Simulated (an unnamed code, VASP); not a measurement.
# One calculation of ZnCu, two programs

```
Zn Cu
1.0
     2.99252    0.00000    0.00000
     0.00000    2.99252    0.00000
     0.00000    0.00000    2.99252
Zn Cu
1 1
Direct
  0.50000 0.50000 0.50000
  0.00000 0.00000 0.00000
```

Alike in both runs: task single point; functional PBE; k mesh 14 × 14 × 14; occupations gaussian, width 0.1 eV; no spin polarisation.

|  | VASP | unnamed code |
| --- | --- | --- |
| version | VASP 6.6.1 | unnamed code |
| potentials or method | VASP PAW PBE potentials, release 64 (Zn, Cu_sv_GW) | scalar-relativistic, plane waves, PAW |
| plane-wave cutoff (eV) | 820 | 420 |
| valence electrons in the cell | 31 | 31 |

|  | VASP | unnamed code | unnamed code less VASP |
| --- | --- | --- | --- |
| gap on the k mesh at the Fermi level (eV) | none | none | - |
| pressure (GPa) | -3.6 | -3.1 | +0.46 |

A gap of «none» marks a metal or a gap that the smearing closes.

How long it took:

|  | VASP | unnamed code |
| --- | --- | --- |
| wall time | not given | 2.8 s |
| run on | 1 core | 1 thread |
| processor | Intel Xeon 6975P-C (Granite Rapids) | Arm Neoverse V2 |
| launch command | `mpirun -np 1 vasp_std > vasp.out` | `dft run input.yaml --threads 1 --pin off --max-ram 2560MiB --backend cpu --events-out ev --progress --plain --runs-dir out` |

Each time is that of a single run on a host shared with other jobs, which can slow it. A run may also have computed things that aren't shown. The unnamed code was a development build.
